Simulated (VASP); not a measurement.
System: Al16NO23 (a cell with a defect).

```
Al O N
1.0
     2.40394    1.38792    4.37421
    -4.80788    2.77583    8.74841
     0.00000   -5.55167    8.74841
Al O N
16 23 1
Direct
  0.64895 0.32405 0.32253
  0.86020 0.42197 0.42288
  0.15077 0.07356 0.07371
  0.35457 0.17487 0.17636
  0.65547 0.32126 0.82779
  0.85644 0.42790 0.92539
  0.15066 0.07276 0.57487
  0.35666 0.17610 0.67454
  0.64661 0.82195 0.32526
  0.85028 0.92859 0.42418
  0.14937 0.57398 0.07425
  0.35316 0.67630 0.17516
  0.64576 0.82544 0.82453
  0.85385 0.92572 0.92650
  0.15184 0.57857 0.56807
  0.34258 0.67434 0.68220
  0.44559 0.02675 0.37544
  0.94570 0.12534 0.27666
  0.05989 0.37402 0.22142
  0.75402 0.22152 0.02770
  0.25751 0.27489 0.47079
  0.55891 0.47182 0.12446
  0.44657 0.02852 0.87445
  0.95062 0.12312 0.77924
  0.07151 0.37570 0.72090
  0.75559 0.21937 0.52659
  0.25308 0.27771 0.97299
  0.44393 0.52759 0.37196
  0.94417 0.62434 0.27699
  0.05575 0.87470 0.22233
  0.75118 0.72235 0.02792
  0.24377 0.78113 0.47037
  0.55730 0.97152 0.12535
  0.44650 0.52797 0.87767
  0.93872 0.62779 0.77925
  0.05655 0.87513 0.72274
  0.74586 0.71787 0.52919
  0.24997 0.77860 0.97286
  0.55824 0.97051 0.62490
  0.56715 0.46836 0.62452
```

Program: VASP 6.6.1. Alike in all runs: task single point; spin collinear, ferromagnetic start; fixed moment (μB) 1.0; cell as given; k mesh 1 × 1 × 1, shifted.

Order these runs on this cell by their pressure, lowest first.
A. level PBE; potentials or basis VASP PAW PBE potentials, release 64 (Al, O, N); cutoff (eV) 520; smearing gaussian 0.01 eV
B. level LDA; potentials or basis VASP PAW LDA potentials, release 64 (Al, O, N); cutoff (eV) 520; smearing fermi-dirac 0.01 eV
C. level r2SCAN; potentials or basis VASP PAW PBE potentials, release 64 (Al, O, N); cutoff (eV) 580; smearing fermi-dirac 0.01 eV

B (-9.8 GPa), C (-6.5 GPa), A (1.4 GPa).

Caveats: all runs use coarse meshes; the total moment is fixed, so each spin has its own Fermi level and the state may be an excited one; the PAW data sets were made with another functional, which shifts forces and pressure a little (at least some runs).

Wall time of the runs with 40 atoms in the input: LDA single point, 6 min; PBE single point, 7.8 min; r2SCAN single point, 33 min. They ran on one MPI rank of virtual AMD Turin. Launch command: `mpirun -np 1 vasp_std > vasp.out`. Each time covers all that its run computed. The hosts were shared, so the times are rough.
